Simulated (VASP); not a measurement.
# GePt (Pnma) in VASP: single point with PBE

Aim: the single point of GePt with PBE.

Program: VASP 6.6.1. These are calculated values, not measurements. Logs are shortened: lines on timing, memory, paths and dates and some standing lists are left out, and cuts for length are marked.

## 1. The cell of the first run

Symmetry: Pnma, No. 62, orthorhombic system. The conventional cell has a = 5.732 Å, b = 3.701 Å, c = 6.088 Å, α = 90.00°, β = 90.00°, γ = 90.00°. Ge (site symmetry m) has 6 Pt at 2.50 to 2.63 Å and 2 Ge at 3.10 Å within 3.3 Å. Within 3.3 Å of Pt (site symmetry m) lie 6 Ge at 2.50 to 2.63 Å and 4 Pt at 2.94 to 3.01 Å.

## 2. Single point, PBE

The input, INCAR:

```
SYSTEM = GePt
PREC = Accurate ; ENCUT = 500
EDIFF = 1E-6 ; ISMEAR = 0
SIGMA = 0.1 ; LREAL = .FALSE.
LASPH = .TRUE. ; NELM = 120
ALGO = Normal ; ISIF = 2
LWAVE = .FALSE. ; LCHARG = .TRUE.
GGA = PE ; LELF = .TRUE.
LVHAR = .TRUE. ; NBANDS = 58
GGA_COMPAT = .FALSE.
```

The input, KPOINTS:

```
Automatic mesh
0
G
  4 6 4
  0 0 0
```

The input, POSCAR:

```
GePt
1.0
    5.7319994731      0.0000000000      0.0000000000
    0.0000000000      3.7009996598      0.0000000000
    0.0000000000      0.0000000000      6.0879994404
Ge Pt
4 4
Direct
    0.8050000000      0.7500000000      0.5900000000
    0.1950000000      0.2500000000      0.4100000000
    0.6950000000      0.2500000000      0.0900000000
    0.3050000000      0.7500000000      0.9100000000
    0.9900000000      0.7500000000      0.1950000000
    0.0100000000      0.2500000000      0.8050000000
    0.5100000000      0.2500000000      0.6950000000
    0.4900000000      0.7500000000      0.3050000000
```

Potentials or basis: VASP PAW PBE potentials, release 64 (Ge_d, Pt).

On the command line:

```sh
> cat potpaw_PBE.64/Ge_d/POTCAR potpaw_PBE.64/Pt/POTCAR > POTCAR
> mpirun -np 1 vasp_std > vasp.out
```

OUTCAR:

```text
SYSTEM = GePt
   PREC = Accurate
   ENCUT = 500
   EDIFF = 1E-6
   ISMEAR = 0
   LREAL = .FALSE.
   LASPH = .TRUE.
   NELM = 120
   ISIF = 2
   GGA = PE

 ion  position               nearest neighbor table
   1  0.805  0.750  0.590-   8 2.50   6 2.55   6 2.55   7 2.59   7 2.59   5 2.63
   2  0.195  0.250  0.410-   7 2.50   5 2.55   5 2.55   8 2.59   8 2.59   6 2.63
   3  0.695  0.250  0.090-   6 2.50   8 2.55   8 2.55   5 2.59   5 2.59   7 2.63
   4  0.305  0.750  0.910-   5 2.50   7 2.55   7 2.55   6 2.59   6 2.59   8 2.63
   5  0.990  0.750  0.195-   4 2.50   2 2.55   2 2.55   3 2.59   3 2.59   1 2.63   8 2.94   8 2.94
                             6 3.01   6 3.01
   6  0.010  0.250  0.805-   3 2.50   1 2.55   1 2.55   4 2.59   4 2.59   2 2.63   7 2.94   7 2.94
                             5 3.01   5 3.01
   7  0.510  0.250  0.695-   2 2.50   4 2.55   4 2.55   1 2.59   1 2.59   3 2.63   6 2.94   6 2.94
                             8 3.01   8 3.01
   8  0.490  0.750  0.305-   1 2.50   3 2.55   3 2.55   2 2.59   2 2.59   4 2.63   5 2.94   5 2.94
                             7 3.01   7 3.01

  LATTYP: Found a simple orthorhombic cell.
 ALAT       =     3.7009996598
 B/A-ratio  =     1.5487706025
 C/A-ratio  =     1.6449608214

  Lattice vectors:

 A1 = (   0.0000000000,  -3.7009996598,   0.0000000000)
 A2 = (   5.7319994731,   0.0000000000,   0.0000000000)
 A3 = (   0.0000000000,   0.0000000000,   6.0879994404)

Analysis of symmetry for initial positions (statically):
=====================================================================
 Subroutine PRICEL returns:
 Original cell was already a primitive cell.

 Routine SETGRP: Setting up the symmetry group for a
 simple orthorhombic supercell.

 Subroutine GETGRP returns: Found  8 space group operations
 (whereof  2 operations were pure point group operations)
 out of a pool of  8 trial point group operations.

The static configuration has the point symmetry S_2 .
 The point group associated with its full space group is D_2h.

Analysis of symmetry for dynamics (positions and initial velocities):
=====================================================================
 Subroutine PRICEL returns:
 Original cell was already a primitive cell.

 Routine SETGRP: Setting up the symmetry group for a
 simple orthorhombic supercell.

 Subroutine GETGRP returns: Found  8 space group operations
 (whereof  2 operations were pure point group operations)
 out of a pool of  8 trial point group operations.

The dynamic configuration has the point symmetry S_2 .
 The point group associated with its full space group is D_2h.

 Subroutine INISYM returns: Found  8 space group operations
 (whereof  2 operations are pure point group operations),
 and found     1 'primitive' translations

----------------------------------------------------------------------------------------

                                     Primitive cell

  volume of cell :     129.1516

  direct lattice vectors                    reciprocal lattice vectors
     5.731999473  0.000000000  0.000000000     0.174459193  0.000000000  0.000000000
     0.000000000  3.700999660  0.000000000     0.000000000  0.270197269  0.000000000
     0.000000000  0.000000000  6.087999440     0.000000000  0.000000000  0.164257571

  length of vectors
     5.731999473  3.700999660  6.087999440     0.174459193  0.270197269  0.164257571

  position of ions in fractional coordinates (direct lattice)
     0.805000000  0.750000000  0.590000000
     0.195000000  0.250000000  0.410000000
     0.695000000  0.250000000  0.090000000
     0.305000000  0.750000000  0.910000000
     0.990000000  0.750000000  0.195000000
     0.010000000  0.250000000  0.805000000
     0.510000000  0.250000000  0.695000000
     0.490000000  0.750000000  0.305000000

  ion indices of the primitive-cell ions
   primitive index   ion index
                 1           1
                 2           2
                 3           3
                 4           4
                 5           5
                 6           6
                 7           7
                 8           8

----------------------------------------------------------------------------------------

 KPOINTS: Automatic mesh

Automatic generation of k-mesh.
 Grid dimensions read from file:
 generate k-points for:    4    6    4

 Generating k-lattice:

  Cartesian coordinates                     Fractional coordinates (reciprocal lattice)
     0.043614798  0.000000000  0.000000000     0.250000000  0.000000000  0.000000000
     0.000000000  0.045032878  0.000000000     0.000000000  0.166666667  0.000000000
     0.000000000  0.000000000  0.041064393     0.000000000  0.000000000  0.250000000

  Length of vectors
     0.043614798  0.045032878  0.041064393

  Shift w.r.t. Gamma in fractional coordinates (k-lattice)
     0.000000000  0.000000000  0.000000000

 Subroutine IBZKPT returns following result:
 ===========================================

 Found     36 irreducible k-points:

 Following reciprocal coordinates:
            Coordinates               Weight
  0.000000  0.000000  0.000000      1.000000
  0.250000  0.000000  0.000000      2.000000
  0.500000  0.000000  0.000000      1.000000
  0.000000  0.166667  0.000000      2.000000
  0.250000  0.166667  0.000000      4.000000
  0.500000  0.166667  0.000000      2.000000
[... 16 lines left out ...]
  0.250000  0.500000  0.250000      4.000000
  0.500000  0.500000  0.250000      2.000000
 [... further k-points ...]
   k-points           NKPTS =     36   k-points in BZ     NKDIM =     36   number of bands    NBANDS=     58
   number of dos      NEDOS =    301   number of ions     NIONS =      8
   total plane-waves  NPLWV =  56448
   dimension x,y,z NGX =    42 NGY =   28 NGZ =   48
   dimension x,y,z NGXF=    84 NGYF=   56 NGZF=   96
   ions per type =               4   4
   NGX,Y,Z   is equivalent  to a cutoff of  12.18, 12.58, 13.11 a.u.
   NGXF,Y,Z  is equivalent  to a cutoff of  24.36, 25.15, 26.21 a.u.
 SYSTEM =  GePt
   PREC   = accura    normal or accurate (medium, high low for compatibility)
   ISTART =      0    job   : 0-new  1-cont  2-samecut
   ICHARG =      2    charge: 1-file 2-atom 10-const
   ISPIN  =      1    spin polarized calculation?
   LNONCOLLINEAR =      F non collinear calculations
   LSORBIT =      F    spin-orbit coupling
   LASPH  =      T    aspherical Exc in radial PAW
   ENCUT  =  500.0 eV  36.75 Ry    6.06 a.u.  10.45  6.75 11.10*2*pi/ulx,y,z
   NELM   =    120;   NELMIN=  2; NELMDL= -5     # of ELM steps
   EDIFF  = 0.1E-05   stopping-criterion for ELM
   LREAL  =      F    real-space projection
   EDIFFG = 0.1E-04   stopping-criterion for IOM
   NSW    =      0    number of steps for IOM
   IBRION =     -1    ionic relax: 0-MD 1-quasi-New 2-CG
   NFREE  =      0    steps in history (QN), initial steepest desc. (CG)
   ISIF   =      2    stress and relaxation
   ISYM   =      2    0-nonsym 1-usesym 2-fastsym
   POTIM  = 0.5000    time-step for ionic-motion
   TEBEG  =    0.0;   TEEND  =   0.0 temperature during run
   PSTRESS=    0.0 pullay stress
   NELECT =      96.0000    total number of electrons
   NUPDOWN=      -1.0000    fix difference up-down
   EMIN   =  10.00;   EMAX   =-10.00  energy-range for DOS
   EFERMI =   0.00;   METHOD = LEGACY
   ISMEAR =     0;   SIGMA  =   0.10  broadening in eV -4-tet -1-fermi 0-gaus
   EFERMI_NEDOS =   21; number of points for ismear=-14 and -15
   IALGO  =     38    algorithm
   IMIX   =      4    mixing-type and parameters
     AMIX     =   0.40;   BMIX     =  1.00
     AMIX_MAG =   1.60;   BMIX_MAG =  1.00
  volume/ion in A,a.u.               =      16.14       108.94
  Fermi-wavevector in a.u.,A,eV,Ry     =   1.482969  2.802404 29.921879  2.199196
  Thomas-Fermi vector in A             =   2.596689
   LORBIT       =      0    0 simple, 1 ext, 2 COOP (PROOUT), +10 PAW based schemes
   GGA     = PE    functional components
   LHFCALC =     F    Hartree Fock is set to
   AEXX    =    0.0000 exact exchange contribution
   IVDW    =     0    specifies the selected vdW correction
   LEPSILON=     F    determine dielectric tensor
   LRPA    =     F    only Hartree local field effects (RPA)
 non-spin polarized calculation
 Gauss-broadening in eV      SIGMA  =   0.10
  energy-cutoff  :      500.00
  volume of cell :      129.15
 maximum number of plane-waves:      3301
 NGX is ok and might be reduce to    42

 number of electron      96.0000042 magnetization

 Free energy of the ion-electron system (eV)
  ---------------------------------------------------
  ext. energy  EPLUGINS =         0.00000000
  ---------------------------------------------------
  free energy    TOTEN  =       -45.99343490 eV

  energy without entropy =      -45.98034344  energy(sigma->0) =      -45.98688917

 E-fermi :   9.8043     XC(G=0): -12.4615

 val. band max:        9.7619501915   @ k =   0.5000   0.1667   0.2500
 cond. band min:       9.8171530758   @ k =   0.0000   0.5000   0.2500
 fundamental gap:      0.0552028843
 Fermi energy:         9.8043464851

 k-point     1 :       0.0000    0.0000    0.0000
  band No.  band energies     occupation
      1     -15.3992      2.00000
      2     -15.3930      2.00000
      3     -15.3910      2.00000
      4     -15.3888      2.00000
      5     -15.3818      2.00000
      6     -15.3688      2.00000
[... 50 lines left out ...]
     57      14.9539      0.00000
     58      15.7768      0.00000

 k-point     2 :       0.2500    0.0000    0.0000
  band No.  band energies     occupation
      1     -15.3975      2.00000
      2     -15.3917      2.00000
      3     -15.3914      2.00000
      4     -15.3881      2.00000
      5     -15.3804      2.00000
      6     -15.3708      2.00000
[... 50 lines left out ...]
     57      14.8788      0.00000
     58      15.4896      0.00000
[... 1279 lines left out ...]
     57      15.9562      0.00000
     58      16.0035      0.00000

 k-point    24 :       0.5000    0.5000    0.2500
  band No.  band energies     occupation
      1     -15.3877      2.00000
      2     -15.3877      2.00000
      3     -15.3877      2.00000
      4     -15.3877      2.00000
      5     -15.3738      2.00000
      6     -15.3738      2.00000
[... 50 lines left out ...]
     57      15.0837      0.00000
     58      15.0837      0.00000

 [... further k-points ...]

------------------------ aborting loop because EDIFF is reached ----------------------------------------

  FORCE on cell =-STRESS in cart. coord.  units (eV):
  Direction    XX          YY          ZZ          XY          YZ          ZX
  --------------------------------------------------------------------------------------
  -------------------------------------------------------------------------------------
  Total        7.0352172      6.3082732      5.7943419      0.0000000      0.0000000      0.0000000
  in kB       87.2746873     78.2566561     71.8811321      0.0000000      0.0000000      0.0000000
  external PRESSURE =      79.1374918 kB  Pullay stress =       0.0000000 kB

 VOLUME and BASIS-vectors are now :
 -----------------------------------------------------------------------------
  energy-cutoff  :      500.00
  volume of cell :      129.15
      direct lattice vectors                 reciprocal lattice vectors
     5.731999473  0.000000000  0.000000000     0.174459193  0.000000000  0.000000000
     0.000000000  3.700999660  0.000000000     0.000000000  0.270197269  0.000000000
     0.000000000  0.000000000  6.087999440     0.000000000  0.000000000  0.164257571

 POSITION                                       TOTAL-FORCE (eV/Angst)
 -----------------------------------------------------------------------------------
      4.61426      2.77575      3.59192         0.462033     -0.000000     -0.085681
      1.11774      0.92525      2.49608        -0.462033      0.000000      0.085681
      3.98374      0.92525      0.54792        -0.462033      0.000000     -0.085681
      1.74826      2.77575      5.54008         0.462033     -0.000000      0.085681
      5.67468      2.77575      1.18716         0.194403      0.000000     -0.000324
      0.05732      0.92525      4.90084        -0.194403     -0.000000      0.000324
      2.92332      0.92525      4.23116        -0.194403     -0.000000     -0.000324
      2.80868      2.77575      1.85684         0.194403      0.000000      0.000324
 -----------------------------------------------------------------------------------
    total drift:                               -0.000000     -0.000000      0.000000

  FREE ENERGIE OF THE ION-ELECTRON SYSTEM (eV)
  ---------------------------------------------------
  free  energy   TOTEN  =       -45.9934349022 eV

  energy  without entropy=      -45.9803434367  energy(sigma->0) =      -45.98688917
```

Wall time 11 min (1 thread of Intel Xeon 8259CL, shared host); peak memory 0.35 GiB.

Results:

```
Free energy            : -45.9934 eV
Pressure               : 7.9 GPa
Largest force          : 0.470 eV/Å
Band gap on the k mesh : zero (bands 48 and 49 overlap by 1.13 eV)
```

Forces in eV/Å, atoms in the order of the input:
```
Ge   0.462  0.000 -0.086
Ge  -0.462  0.000  0.086
Ge  -0.462  0.000 -0.086
Ge   0.462  0.000  0.086
Pt   0.194  0.000  0.000
Pt  -0.194  0.000  0.000
Pt  -0.194  0.000  0.000
Pt   0.194  0.000  0.000
```

Stress tensor (GPa, compression positive):
```
8.73 0.00 0.00
0.00 7.83 0.00
0.00 0.00 7.19
```

Levels at points of the mesh, in eV from the Fermi level:
| k point | band 46 | band 47 | band 48 | band 49 | band 50 | band 51 |
| --- | --- | --- | --- | --- | --- | --- |
| (0.00, 0.00, 0.00) | -1.59 | -1.53 | -0.96 | 0.80 | 0.93 | 2.65 |
| (0.50, 0.00, 0.00) | -2.53 | -0.14 | -0.14 | 1.40 | 1.40 | 2.43 |
| (0.00, 0.50, 0.00) | -2.60 | -1.69 | -1.69 | -0.19 | -0.19 | 1.90 |
| (0.50, 0.50, 0.00) | -1.91 | -1.91 | -1.91 | 0.59 | 0.59 | 0.59 |
| (0.00, 0.00, 0.50) | -1.85 | 0.05 | 0.05 | 0.89 | 0.89 | 2.01 |
| (0.50, 0.00, 0.50) | -1.31 | 0.71 | 0.71 | 1.68 | 1.68 | 2.62 |
| (0.00, 0.50, 0.50) | -2.52 | -2.30 | -2.30 | 0.63 | 0.63 | 1.09 |
| (0.50, 0.50, 0.50) | -2.45 | -2.45 | -2.45 | 2.60 | 2.60 | 2.60 |

Caveat: the cell stands under pressure; spin-orbit coupling is left out, which moves the levels of the heavy elements.

The gap in the log of VASP goes by the Fermi energy; the results here count the filled bands.